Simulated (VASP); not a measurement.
The system is NbAs.

```
Nb As
1.0
    -1.72585    1.72585    5.84000
     1.72585   -1.72585    5.84000
     1.72585    1.72585   -5.84000
Nb As
2 2
Direct
  0.50000 0.00000 0.50000
  0.75000 0.75000 0.00000
  0.91600 0.41600 0.50000
  0.16600 0.16600 0.00000
```

* Program: VASP 6.6.1
* Task: relaxation of cell and atoms
* Functional: revPBE
* Potentials or basis: VASP PAW PBE potentials, release 64 (Nb_sv, As)
* Cutoff: 600 eV
* k mesh: 11 × 11 × 11
* Occupations: fermi-dirac, width 0.05 eV
* Spin: no spin polarisation

At the start: pressure 5.2 GPa; volume 17.39 Å³/atom.

**Question.** Where does the relaxation end?

**Answer.** Over 9 steps the energy falls by 10.1 meV/atom and the volume is 17.92 Å³/atom (+3.0 %); space group I4_1md (No. 109, to 0.1 Å) before and after.

The path:
```tsv
step	energy change (eV)	largest force (eV/Å)	pressure (GPa)	volume (Å³)
1	0.0000	0.3020	5.15	69.58
2	0.0446	0.0667	-7.05	75.37
3	-0.0385	0.1302	-0.29	71.85
4	-0.0385	0.1332	-0.19	71.80
5	-0.0401	0.0022	0.08	71.68
6	-0.0402	0.0116	0.06	71.69
7	-0.0403	0.0022	-0.08	71.74
8	-0.0403	0.0015	-0.14	71.76
9	-0.0403	0.0036	0.04	71.67
```

Final structure:
```xyz
4
Lattice="-1.7432 1.7432 5.8963 1.7432 -1.7432 5.8963 1.7432 1.7432 -5.8963" Properties=species:S:1:pos:R:3 pbc="T T T"
Nb    1.7432    0.0000    5.8832
Nb    1.7432    1.7432    2.9350
As    0.0000    1.7432    4.9189
As    0.0000    0.0000    1.9708
```

Caveat: the PAW data sets were made with another functional, which shifts forces and pressure a little.

Time and hardware: the revPBE cell relaxation behind this (4 atoms in its input) took 52 min on one MPI rank of Intel Xeon 6975P-C (Granite Rapids). Launch command: `mpirun -np 1 vasp_std > vasp.out`. The host was shared with other jobs.
